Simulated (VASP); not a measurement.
# BN (P6_3/mmc) in VASP: single point with PBE

Aim: the single point of BN with PBE.

All numbers are computed with VASP 6.6.1; they aren't measurements. Logs are shortened: lines on timing, memory, paths and dates and some standing lists are left out, and cuts for length are marked.

### 1 The cell of the first run

It takes space group P6_3/mmc (No. 194, hexagonal). Conventional cell: a = 2.491 Å, b = 2.491 Å, c = 3.835 Å, α = 90.00°, β = 90.00°, γ = 120.00°. Within 2.3 Å of B (site symmetry -3m) lie 6 N at 1.73 Å and 2 B at 1.92 Å. Within 2.3 Å of N (site symmetry -6m2) lie 6 B at 1.73 Å.

### 2 Single point, PBE (uniaxial z strain -4.2%)

The input, INCAR:

```
SYSTEM = BN
ALGO     = Normal         ! electronic algorithm
EDIFF    = 1E-6           ! SCF threshold, eV
ENCUT    = 600            ! plane-wave cutoff, eV
GGA      = PE             ! functional
GGA_COMPAT= .False.      
ISIF     = 2              ! what is computed and relaxed
ISMEAR   = -1             ! smearing method
LASPH    = .True.         ! aspherical terms in the spheres
LCHARG   = .True.         ! write CHGCAR
LELF     = .True.         ! ELF
LREAL    = .False.        ! projectors in reciprocal space
LVHAR    = .True.       
LWAVE    = .False.        ! write WAVECAR
NBANDS   = 16             ! bands
NELM     = 120            ! most SCF steps
PREC     = Accurate       ! precision mode
SIGMA    = 0.02           ! smearing width, eV
```

The input, KPOINTS:

```
k-points
0
Gamma
  12 12 6
  0 0 0
```

The input, POSCAR:

```
BN
1.0
    2.4913353474      0.0000000000      0.0000000000
   -1.2456676737      2.1575597002      0.0000000000
    0.0000000000      0.0000000000      3.8350152263
B N
2 2
Direct
    0.0000000000      0.0000000000      0.0000000000
    0.0000000000      0.0000000000      0.5000000000
    0.3333333333      0.6666666667      0.2500000000
    0.6666666667      0.3333333333      0.7500000000
```

Potentials or basis: VASP PAW PBE potentials, release 64 (B, N).

Started as:

```
$ cat potpaw_PBE.64/B/POTCAR potpaw_PBE.64/N/POTCAR > POTCAR
$ mpirun -np 1 vasp_std > vasp.out
```

OUTCAR:

```text
SYSTEM = BN
   EDIFF = 1E-6
   ENCUT = 600
   GGA = PE
   ISIF = 2
   ISMEAR = -1
   LASPH = .True.
   LREAL = .False.
   NELM = 120
   PREC = Accurate

 ion  position               nearest neighbor table
   1  0.000  0.000  0.000-   3 1.73   4 1.73   4 1.73   3 1.73   4 1.73   3 1.73   2 1.92   2 1.92

   2  0.000  0.000  0.500-   3 1.73   4 1.73   4 1.73   3 1.73   4 1.73   3 1.73   1 1.92   1 1.92

   3  0.333  0.667  0.250-   1 1.73   2 1.73   1 1.73   2 1.73   1 1.73   2 1.73
   4  0.667  0.333  0.750-   1 1.73   2 1.73   1 1.73   2 1.73   1 1.73   2 1.73

  LATTYP: Found a hexagonal cell.
 ALAT       =     2.4913353474
 C/A-ratio  =     1.5393412333

  Lattice vectors:

 A1 = (   2.4913353474,   0.0000000000,   0.0000000000)
 A2 = (  -1.2456676737,   2.1575597002,   0.0000000000)
 A3 = (   0.0000000000,   0.0000000000,   3.8350152263)

Analysis of symmetry for initial positions (statically):
=====================================================================
 Subroutine PRICEL returns:
 Original cell was already a primitive cell.

 Routine SETGRP: Setting up the symmetry group for a
 hexagonal supercell.

 Subroutine GETGRP returns: Found 24 space group operations
 (whereof 12 operations were pure point group operations)
 out of a pool of 24 trial point group operations.

The static configuration has the point symmetry D_3d.
 The point group associated with its full space group is D_6h.

Analysis of symmetry for dynamics (positions and initial velocities):
=====================================================================
 Subroutine PRICEL returns:
 Original cell was already a primitive cell.

 Routine SETGRP: Setting up the symmetry group for a
 hexagonal supercell.

 Subroutine GETGRP returns: Found 24 space group operations
 (whereof 12 operations were pure point group operations)
 out of a pool of 24 trial point group operations.

The dynamic configuration has the point symmetry D_3d.
 The point group associated with its full space group is D_6h.

 Subroutine INISYM returns: Found 24 space group operations
 (whereof 12 operations are pure point group operations),
 and found     1 'primitive' translations

----------------------------------------------------------------------------------------

                                     Primitive cell

  volume of cell :      20.6140

  direct lattice vectors                    reciprocal lattice vectors
     2.491335347  0.000000000  0.000000000     0.401391166  0.231743298  0.000000000
    -1.245667674  2.157559700  0.000000000     0.000000000  0.463486595  0.000000000
     0.000000000  0.000000000  3.835015226     0.000000000  0.000000000  0.260755158

  length of vectors
     2.491335347  2.491335347  3.835015226     0.463486595  0.463486595  0.260755158

  position of ions in fractional coordinates (direct lattice)
     0.000000000  0.000000000  0.000000000
     0.000000000  0.000000000  0.500000000
     0.333333333  0.666666667  0.250000000
     0.666666667  0.333333333  0.750000000

  ion indices of the primitive-cell ions
   primitive index   ion index
                 1           1
                 2           2
                 3           3
                 4           4

----------------------------------------------------------------------------------------

 KPOINTS: k-points

Automatic generation of k-mesh.
 Grid dimensions read from file:
 generate k-points for:   12   12    6

 Generating k-lattice:

  Cartesian coordinates                     Fractional coordinates (reciprocal lattice)
     0.033449264  0.019311941  0.000000000     0.083333333  0.000000000  0.000000000
     0.000000000  0.038623883  0.000000000     0.000000000  0.083333333  0.000000000
     0.000000000  0.000000000  0.043459193     0.000000000  0.000000000  0.166666667

  Length of vectors
     0.038623883  0.038623883  0.043459193

  Shift w.r.t. Gamma in fractional coordinates (k-lattice)
     0.000000000  0.000000000  0.000000000

 Subroutine IBZKPT returns following result:
 ===========================================

 Found     76 irreducible k-points:

 Following reciprocal coordinates:
            Coordinates               Weight
  0.000000  0.000000  0.000000      1.000000
  0.083333 -0.000000  0.000000      6.000000
  0.166667  0.000000  0.000000      6.000000
  0.250000  0.000000  0.000000      6.000000
  0.333333  0.000000  0.000000      6.000000
  0.416667  0.000000  0.000000      6.000000
[... 16 lines left out ...]
  0.250000  0.000000  0.166667     12.000000
  0.333333  0.000000  0.166667     12.000000
 [... further k-points ...]
   k-points           NKPTS =     76   k-points in BZ     NKDIM =     76   number of bands    NBANDS=     16
   number of dos      NEDOS =    301   number of ions     NIONS =      4
   total plane-waves  NPLWV =  12800
   dimension x,y,z NGX =    20 NGY =   20 NGZ =   32
   dimension x,y,z NGXF=    40 NGYF=   40 NGZF=   64
   ions per type =               2   2
   NGX,Y,Z   is equivalent  to a cutoff of  13.35, 13.35, 13.87 a.u.
   NGXF,Y,Z  is equivalent  to a cutoff of  26.69, 26.69, 27.74 a.u.
 SYSTEM =  BN
   PREC   = accura    normal or accurate (medium, high low for compatibility)
   ISTART =      0    job   : 0-new  1-cont  2-samecut
   ICHARG =      2    charge: 1-file 2-atom 10-const
   ISPIN  =      1    spin polarized calculation?
   LNONCOLLINEAR =      F non collinear calculations
   LSORBIT =      F    spin-orbit coupling
   LASPH  =      T    aspherical Exc in radial PAW
   ENCUT  =  600.0 eV  44.10 Ry    6.64 a.u.   4.98  4.98  7.66*2*pi/ulx,y,z
   NELM   =    120;   NELMIN=  2; NELMDL= -5     # of ELM steps
   EDIFF  = 0.1E-05   stopping-criterion for ELM
   LREAL  =      F    real-space projection
   EDIFFG = 0.1E-04   stopping-criterion for IOM
   NSW    =      0    number of steps for IOM
   IBRION =     -1    ionic relax: 0-MD 1-quasi-New 2-CG
   NFREE  =      0    steps in history (QN), initial steepest desc. (CG)
   ISIF   =      2    stress and relaxation
   ISYM   =      2    0-nonsym 1-usesym 2-fastsym
   POTIM  = 0.5000    time-step for ionic-motion
   TEBEG  =    0.0;   TEEND  =   0.0 temperature during run
   PSTRESS=    0.0 pullay stress
   NELECT =      16.0000    total number of electrons
   NUPDOWN=      -1.0000    fix difference up-down
   EMIN   =  10.00;   EMAX   =-10.00  energy-range for DOS
   EFERMI =   0.00;   METHOD = LEGACY
   ISMEAR =    -1;   SIGMA  =   0.02  broadening in eV -4-tet -1-fermi 0-gaus
   EFERMI_NEDOS =   21; number of points for ismear=-14 and -15
   IALGO  =     38    algorithm
   IMIX   =      4    mixing-type and parameters
     AMIX     =   0.40;   BMIX     =  1.00
     AMIX_MAG =   1.60;   BMIX_MAG =  1.00
  volume/ion in A,a.u.               =       5.15        34.78
  Fermi-wavevector in a.u.,A,eV,Ry     =   1.504507  2.843105 30.797337  2.263540
  Thomas-Fermi vector in A             =   2.615477
   LORBIT       =      0    0 simple, 1 ext, 2 COOP (PROOUT), +10 PAW based schemes
   GGA     = PE    functional components
   LHFCALC =     F    Hartree Fock is set to
   AEXX    =    0.0000 exact exchange contribution
   IVDW    =     0    specifies the selected vdW correction
   LEPSILON=     F    determine dielectric tensor
   LRPA    =     F    only Hartree local field effects (RPA)
 non-spin polarized calculation
  energy-cutoff  :      600.00
  volume of cell :       20.61
 maximum number of plane-waves:       705
 NGX is ok and might be reduce to    20

 number of electron      15.9999998 magnetization

 Free energy of the ion-electron system (eV)
  ---------------------------------------------------
  ext. energy  EPLUGINS =         0.00000000
  ---------------------------------------------------
  free energy    TOTEN  =       -27.67440217 eV

  energy without entropy =      -27.67440217  energy(sigma->0) =      -27.67440217

 E-fermi :  11.6291     XC(G=0): -13.8650

 val. band max:       11.2547130550   @ k =   0.0000   0.0000   0.0000
 cond. band min:      12.8605363203   @ k =   0.3333   0.3333   0.0000
 fundamental gap:      1.6058232652
 Fermi energy:        11.6291343081

 k-point     1 :       0.0000    0.0000    0.0000
  band No.  band energies     occupation
      1     -12.1562      2.00000
      2      -6.4728      2.00000
      3      -1.4435      2.00000
      4       8.7776      2.00000
      5       8.7776      2.00000
      6       9.6249      2.00000
[... 8 lines left out ...]
     15      26.5293      0.00000
     16      26.8370      0.00000

 k-point     2 :       0.0833   -0.0000    0.0000
  band No.  band energies     occupation
      1     -11.9852      2.00000
      2      -6.3154      2.00000
      3      -1.2954      2.00000
      4       7.4110      2.00000
      5       7.9745      2.00000
      6       9.3784      2.00000
[... 8 lines left out ...]
     15      26.0720      0.00000
     16      26.8455      0.00000

 k-point     3 :       0.1667    0.0000    0.0000
  band No.  band energies     occupation
      1     -11.4749      2.00000
      2      -5.8569      2.00000
      3      -0.8561      2.00000
      4       4.9621      2.00000
      5       6.8323      2.00000
      6       8.1147      2.00000
[... 8 lines left out ...]
     15      25.2642      0.00000
     16      25.4384      0.00000

 k-point     4 :       0.2500    0.0000    0.0000
  band No.  band energies     occupation
      1     -10.6349      2.00000
      2      -5.1557      2.00000
      3      -0.1424      2.00000
      4       2.3988      2.00000
      5       5.8058      2.00000
      6       6.2826      2.00000
[... 8 lines left out ...]
     15      24.4500      0.00000
     16      25.6081      0.00000
[... 324 lines left out ...]
 k-point    22 :       0.1667    0.0000    0.1667
  band No.  band energies     occupation
      1     -11.2623      2.00000
      2      -6.7215      2.00000
      3       0.3200      2.00000
      4       5.1461      2.00000
      5       7.0171      2.00000
      6       7.8010      2.00000
[... 8 lines left out ...]
     15      24.0336      0.00000
     16      26.0470      0.00000

 k-point    23 :       0.2500    0.0000    0.1667
  band No.  band energies     occupation
      1     -10.4238      2.00000
      2      -5.9721      2.00000
      3       0.8220      2.00000
      4       2.7241      2.00000
      5       5.8157      2.00000
      6       6.0136      2.00000
[... 8 lines left out ...]
     15      23.3147      0.00000
     16      26.0863      0.00000

 k-point    24 :       0.3333    0.0000    0.1667
  band No.  band energies     occupation
      1      -9.2824      2.00000
      2      -5.0929      2.00000
      3      -0.0775      2.00000
      4       2.0683      2.00000
      5       3.8208      2.00000
      6       5.2374      2.00000
[... 8 lines left out ...]
     15      23.9037      0.00000
     16      26.7677      0.00000

 [... further k-points ...]
[... 5 lines left out ...]
  --------------------------------------------------------------------------------------
  -------------------------------------------------------------------------------------
  Total        0.9417538      0.9417538      7.3581078      0.0000000      0.0000000      0.0000000
  in kB       73.1957483     73.1957483    571.8927916      0.0000000      0.0000000      0.0000000
  external PRESSURE =     239.4280961 kB  Pullay stress =       0.0000000 kB

 VOLUME and BASIS-vectors are now :
 -----------------------------------------------------------------------------
  energy-cutoff  :      600.00
  volume of cell :       20.61
      direct lattice vectors                 reciprocal lattice vectors
     2.491335347  0.000000000  0.000000000     0.401391166  0.231743298  0.000000000
    -1.245667674  2.157559700  0.000000000     0.000000000  0.463486595  0.000000000
     0.000000000  0.000000000  3.835015226     0.000000000  0.000000000  0.260755158

 POSITION                                       TOTAL-FORCE (eV/Angst)
 -----------------------------------------------------------------------------------
      0.00000      0.00000      0.00000        -0.000000      0.000000      0.000000
      0.00000      0.00000      1.91751        -0.000000      0.000000      0.000000
     -0.00000      1.43837      0.95875         0.000000      0.000000     -0.000000
      1.24567      0.71919      2.87626        -0.000000     -0.000000      0.000000
 -----------------------------------------------------------------------------------
    total drift:                                0.000000     -0.000000      0.000000

  FREE ENERGIE OF THE ION-ELECTRON SYSTEM (eV)
  ---------------------------------------------------
  free  energy   TOTEN  =       -27.6744021676 eV

  energy  without entropy=      -27.6744021676  energy(sigma->0) =      -27.67440217
```

Wall time 21 s (1 thread of AMD EPYC 7R43 (Zen 3), shared host); peak memory 0.11 GiB.

Results:

```yaml
Free_energy: -27.6744 eV
Pressure: 23.9 GPa
Band_gap_on_the_k_mesh: 1.61 eV (least direct gap 4.77 eV)
```

Stress tensor (GPa, compression positive):
```
 7.32  0.00  0.00
 0.00  7.32  0.00
 0.00  0.00 57.19
```

Caveat: the cell differs from its parent crystal (uniaxial z strain -4.2%); the stress differs along the axes, from 7 to 57 GPa. A k mesh can miss the band edges.
